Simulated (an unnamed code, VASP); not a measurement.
NbH2 in VASP and in the unnamed code

The input INCAR:

```
SYSTEM = NbH2
ALGO = Normal
EDIFF = 1E-6
ENCUT = 520
GGA = PS
ISIF = 2
ISMEAR = 0
LASPH = .True.
LCHARG = .True.
LELF = .True.
LREAL = .False.
LVHAR = .True.
LWAVE = .False.
NBANDS = 14
NELM = 80
PREC = Accurate
SIGMA = 0.15
```

Contents of KPOINTS:

```
k-points
0
Gamma
  16 16 16
  0 0 0
```

POSCAR

```
NbH2
1.0
    0.0000000000      2.2785979376      2.2785979376
    2.2785979376      0.0000000000      2.2785979376
    2.2785979376      2.2785979376      0.0000000000
Nb H
1 2
Direct
    0.0000000000      0.0000000000      0.0000000000
    0.2500000000      0.2500000000      0.2500000000
    0.7500000000      0.7500000000      0.7500000000
```

Input for the unnamed code:

```yaml
crystal:
  lattice:
    - [0.0, 2.2785979376, 2.2785979376]
    - [2.2785979376, 0.0, 2.2785979376]
    - [2.2785979376, 2.2785979376, 0.0]
  atoms:
    - { symbol: Nb, position: [0.0, 0.0, 0.0] }
    - { symbol: H, position: [0.25, 0.25, 0.25] }
    - { symbol: H, position: [0.75, 0.75, 0.75] }
basis:
  ecutwfc: 520.0
kpoints:
  mp_grid: { grid: [16, 16, 16] }
hamiltonian:
  xc: pbesol
  pseudopotentials: { kind: paw }
scf:
  occupations: { method: gaussian, width: 0.15 }
output:
  forces: true
  stress: true
  eigenvalues: true
```

Alike in both runs: task single point; functional PBEsol; k mesh 16 × 16 × 16; occupations gaussian, width 0.15 eV; no spin polarisation.

```csv
,VASP,unnamed code
version,VASP 6.6.1,unnamed code
potentials or method,"VASP PAW PBE potentials, release 64 (Nb_sv, H)","scalar-relativistic, plane waves, PAW"
plane-wave cutoff (eV),520,520
valence electrons in the cell,15,15
```

```tsv
	VASP	unnamed code	unnamed code less VASP
gap on the k mesh at the Fermi level (eV)	none	none	-
pressure (GPa)	-5.1	-4.7	+0.38
```

VASP's potentials were made for PBE, not for PBEsol. A gap of «none» marks a metal or a gap that the smearing closes. The functional is the same, so the differences come from potentials, cutoffs and numerics.

Cost of the runs:

|  | VASP | unnamed code |
| --- | --- | --- |
| wall time | not given | 4.5 s |
| run on | 1 core | 1 thread |
| processor | Intel Xeon 6975P-C (Granite Rapids) | Arm Neoverse N1 |
| launch command | `mpirun -np 1 vasp_std > vasp.out` | `dft run input.yaml --threads 1 --pin off --max-ram 2048MiB --backend cpu --events-out ev --progress --plain --runs-dir out` |

Each time is that of a single run on a shared host, so it is rough. A time includes anything else that the run computed. The unnamed code was a development build.
